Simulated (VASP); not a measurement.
# Nb2GaP3 (P4/mmm) in VASP: single point with PBE

Aim: the single point of Nb2GaP3 with PBE.

All numbers are computed with VASP 6.6.1; they aren't measurements. Logs are shortened: lines on timing, memory, paths and dates and some standing lists are left out, and cuts for length are marked.

### Step 1. The cell of the first run

It takes space group P4/mmm (No. 123, tetragonal). The conventional cell has a = 4.943 Å, b = 4.943 Å, c = 6.712 Å, α = 90.00°, β = 90.00°, γ = 90.00°. Within 3.5 Å of Nb (site symmetry mmm) lie 2 Ga at 2.47 Å and 6 P at 2.47 to 3.35 Å and 4 Nb at 3.49 Å. Ga (site symmetry 4/mmm) has 4 Nb at 2.47 Å within 3.3 Å. P (site symmetry 4mm) has 2 P at 2.19 to 2.26 Å within 2.9 Å. Within 3.0 Å of P (site symmetry 4/mmm) lie 2 P at 2.26 Å and 4 Nb at 2.47 Å.

The cell was generated, and may not be a known phase.

### Step 2. Single point, PBE

INCAR

```
ALGO = Normal
EDIFF = 1E-6
ENCUT = 520
GGA = PE
ISIF = 2
ISMEAR = 0
LASPH = T
LCHARG = F
LREAL = F
LWAVE = F
NBANDS = 36
NELM = 80
PREC = Accurate
SIGMA = 0.1
```

KPOINTS

```
k-points
0
Gamma
  4 4 4
```

POSCAR

```
Nb2GaP3
1.0
    4.9425175382      0.0000000000      0.0000000000
    0.0000000000      4.9425175382      0.0000000000
    0.0000000000      0.0000000000      6.7119217348
Nb Ga P
2 1 3
Direct
    0.0000000000      0.5000000000      0.0000000000
    0.5000000000      0.0000000000      0.0000000000
    0.5000000000      0.5000000000      0.0000000000
    0.0000000000      0.0000000000      0.6630146320
    0.0000000000      0.0000000000      0.3369853680
    0.0000000000      0.0000000000      0.0000000000
```

Potentials or basis: VASP PAW PBE potentials, release 64 (Nb_sv, Ga_d, P).

Command:

```sh
$ cat potpaw_PBE.64/Nb_sv/POTCAR potpaw_PBE.64/Ga_d/POTCAR potpaw_PBE.64/P/POTCAR > POTCAR
$ mpirun -np 1 vasp_std > vasp.out
```

OUTCAR:

```text
EDIFF = 1E-6
   ENCUT = 520
   GGA = PE
   ISIF = 2
   ISMEAR = 0
   LASPH = T
   LREAL = F
   NELM = 80
   PREC = Accurate

 ion  position               nearest neighbor table
   1  0.000  0.500  0.000-   3 2.47   6 2.47   6 2.47   3 2.47
   2  0.500  0.000  0.000-   3 2.47   6 2.47   3 2.47   6 2.47
   3  0.500  0.500  0.000-   1 2.47   2 2.47   2 2.47   1 2.47
   4  0.000  0.000  0.663-   5 2.19   6 2.26
   5  0.000  0.000  0.337-   4 2.19   6 2.26
   6  0.000  0.000  0.000-   4 2.26   5 2.26   1 2.47   2 2.47   1 2.47   2 2.47

  LATTYP: Found a simple tetragonal cell.
 ALAT       =     4.9425175382
 C/A-ratio  =     1.3579965439

  Lattice vectors:

 A1 = (   4.9425175382,   0.0000000000,   0.0000000000)
 A2 = (   0.0000000000,   4.9425175382,   0.0000000000)
 A3 = (   0.0000000000,   0.0000000000,   6.7119217348)

Analysis of symmetry for initial positions (statically):
=====================================================================
 Subroutine PRICEL returns:
 Original cell was already a primitive cell.

 Routine SETGRP: Setting up the symmetry group for a
 simple tetragonal supercell.

 Subroutine GETGRP returns: Found 16 space group operations
 (whereof 16 operations were pure point group operations)
 out of a pool of 16 trial point group operations.

The static configuration has the point symmetry D_4h.

Analysis of symmetry for dynamics (positions and initial velocities):
=====================================================================
 Subroutine PRICEL returns:
 Original cell was already a primitive cell.

 Routine SETGRP: Setting up the symmetry group for a
 simple tetragonal supercell.

 Subroutine GETGRP returns: Found 16 space group operations
 (whereof 16 operations were pure point group operations)
 out of a pool of 16 trial point group operations.

The dynamic configuration has the point symmetry D_4h.

 Subroutine INISYM returns: Found 16 space group operations
 (whereof 16 operations are pure point group operations),
 and found     1 'primitive' translations

----------------------------------------------------------------------------------------

                                     Primitive cell
[... 90 lines left out ...]
   ENCUT  =  520.0 eV  38.22 Ry    6.18 a.u.   9.19  9.19 12.48*2*pi/ulx,y,z
   NELM   =     80;   NELMIN=  2; NELMDL= -5     # of ELM steps
   EDIFF  = 0.1E-05   stopping-criterion for ELM
   LREAL  =      F    real-space projection
   EDIFFG = 0.1E-04   stopping-criterion for IOM
   NSW    =      0    number of steps for IOM
   IBRION =     -1    ionic relax: 0-MD 1-quasi-New 2-CG
   NFREE  =      0    steps in history (QN), initial steepest desc. (CG)
   ISIF   =      2    stress and relaxation
   ISYM   =      2    0-nonsym 1-usesym 2-fastsym
   POTIM  = 0.5000    time-step for ionic-motion
   TEBEG  =    0.0;   TEEND  =   0.0 temperature during run
   PSTRESS=    0.0 pullay stress
   NELECT =      54.0000    total number of electrons
   NUPDOWN=      -1.0000    fix difference up-down
   EMIN   =  10.00;   EMAX   =-10.00  energy-range for DOS
   EFERMI =   0.00;   METHOD = LEGACY
   ISMEAR =     0;   SIGMA  =   0.10  broadening in eV -4-tet -1-fermi 0-gaus
   EFERMI_NEDOS =   21; number of points for ismear=-14 and -15
   IALGO  =     38    algorithm
   IMIX   =      4    mixing-type and parameters
     AMIX     =   0.40;   BMIX     =  1.00
     AMIX_MAG =   1.60;   BMIX_MAG =  1.00
  volume/ion in A,a.u.               =      27.33       184.41
  Fermi-wavevector in a.u.,A,eV,Ry     =   1.130555  2.136439 17.390345  1.278154
  Thomas-Fermi vector in A             =   2.267252
   LORBIT       =      0    0 simple, 1 ext, 2 COOP (PROOUT), +10 PAW based schemes
   GGA     = PE    functional components
   LHFCALC =     F    Hartree Fock is set to
   AEXX    =    0.0000 exact exchange contribution
   IVDW    =     0    specifies the selected vdW correction
   LEPSILON=     F    determine dielectric tensor
   LRPA    =     F    only Hartree local field effects (RPA)
 non-spin polarized calculation
 Gauss-broadening in eV      SIGMA  =   0.10
  energy-cutoff  :      520.00
  volume of cell :      163.96
 maximum number of plane-waves:      4434
 NGX is ok and might be reduce to    40

 number of electron      53.9999996 magnetization

 Free energy of the ion-electron system (eV)
  ---------------------------------------------------
  ext. energy  EPLUGINS =         0.00000000
  ---------------------------------------------------
  free energy    TOTEN  =       -35.26754843 eV

  energy without entropy =      -35.24898263  energy(sigma->0) =      -35.25826553

 E-fermi :   3.8383     XC(G=0):  -8.5748

 val. band max:        3.8318938678   @ k =   0.5000   0.0000   0.0000
 cond. band min:       3.8804416616   @ k =   0.0000   0.0000   0.0000
 fundamental gap:      0.0485477938
 Fermi energy:         3.8382770297

 k-point     1 :       0.0000    0.0000    0.0000
  band No.  band energies     occupation
      1     -51.6330      2.00000
      2     -51.6131      2.00000
      3     -27.8049      2.00000
      4     -27.7769      2.00000
      5     -27.7764      2.00000
      6     -27.7764      2.00000
[... 691 lines left out ...]
     35       8.1664      0.00000
     36       8.1669      0.00000

------------------------ aborting loop because EDIFF is reached ----------------------------------------

  FORCE on cell =-STRESS in cart. coord.  units (eV):
  Direction    XX          YY          ZZ          XY          YZ          ZX
  --------------------------------------------------------------------------------------
  -------------------------------------------------------------------------------------
  Total        0.0924454      0.0924454     -0.1202286      0.0000000      0.0000000      0.0000000
  in kB        0.9033430      0.9033430     -1.1748301      0.0000000      0.0000000      0.0000000
  external PRESSURE =       0.2106186 kB  Pullay stress =       0.0000000 kB

 VOLUME and BASIS-vectors are now :
 -----------------------------------------------------------------------------
  energy-cutoff  :      520.00
  volume of cell :      163.96
      direct lattice vectors                 reciprocal lattice vectors
     4.942517538  0.000000000  0.000000000     0.202326040  0.000000000  0.000000000
     0.000000000  4.942517538  0.000000000     0.000000000  0.202326040  0.000000000
     0.000000000  0.000000000  6.711921735     0.000000000  0.000000000  0.148988626

 POSITION                                       TOTAL-FORCE (eV/Angst)
 -----------------------------------------------------------------------------------
      0.00000      2.47126      0.00000        -0.000000      0.000000      0.000000
      2.47126      0.00000      0.00000        -0.000000      0.000000      0.000000
      2.47126      2.47126      0.00000        -0.000000      0.000000      0.000000
      0.00000      0.00000      4.45010         0.000000     -0.000000     -0.008783
      0.00000      0.00000      2.26182        -0.000000      0.000000      0.008783
      0.00000      0.00000      0.00000        -0.000000      0.000000      0.000000
 -----------------------------------------------------------------------------------
    total drift:                               -0.000000      0.000000     -0.000000

  FREE ENERGIE OF THE ION-ELECTRON SYSTEM (eV)
  ---------------------------------------------------
  free  energy   TOTEN  =       -35.2675484273 eV

  energy  without entropy=      -35.2489826347  energy(sigma->0) =      -35.25826553
```

Wall time 1.8 min (1 thread of Intel Xeon Platinum 8259CL at 2.50GHz (Skylake/Cascade Lake), shared host); peak memory 0.32 GiB.

What came out:

```
Free energy            : -35.2675 eV
Pressure               : 0.0 GPa
Largest force          : 0.009 eV/Å
Band gap on the k mesh : zero (bands 27 and 28 overlap by 1.22 eV)
```

Forces on the atoms (eV/Å):
```
Nb   0.000  0.000  0.000
Nb   0.000  0.000  0.000
Ga   0.000  0.000  0.000
P    0.000  0.000 -0.009
P    0.000  0.000  0.009
P    0.000  0.000  0.000
```

Stress tensor (GPa, compression positive):
```
 0.09  0.00  0.00
 0.00  0.09  0.00
 0.00  0.00 -0.12
```

Levels at points of the mesh, in eV from the Fermi level:
| k point | band 23 | band 24 | band 25 | band 26 | band 27 | band 28 | band 29 | band 30 | band 31 | band 32 |
| --- | --- | --- | --- | --- | --- | --- | --- | --- | --- | --- |
| (0.00, 0.00, 0.00) | -2.11 | -0.87 | -0.65 | -0.65 | 0.04 | 0.47 | 0.50 | 0.50 | 0.68 | 0.73 |
| (0.50, 0.00, 0.00) | -1.96 | -1.92 | -1.83 | -1.30 | -0.99 | -0.01 | 0.34 | 0.76 | 1.23 | 1.29 |
| (0.50, 0.50, 0.00) | -2.24 | -2.12 | -1.58 | -1.14 | -0.88 | -0.88 | 0.77 | 0.96 | 1.16 | 1.16 |
| (0.00, 0.00, 0.50) | -2.29 | 0.04 | 0.14 | 0.14 | 0.34 | 0.45 | 0.57 | 0.80 | 0.80 | 1.77 |
| (0.50, 0.00, 0.50) | -2.46 | -1.91 | -0.92 | -0.71 | -0.03 | 0.55 | 0.60 | 0.83 | 0.92 | 1.78 |
| (0.50, 0.50, 0.50) | -2.61 | -2.61 | -2.17 | -0.89 | -0.89 | 0.76 | 0.92 | 0.95 | 1.80 | 1.80 |

The gap in the log of VASP goes by the Fermi energy; the results here count the filled bands.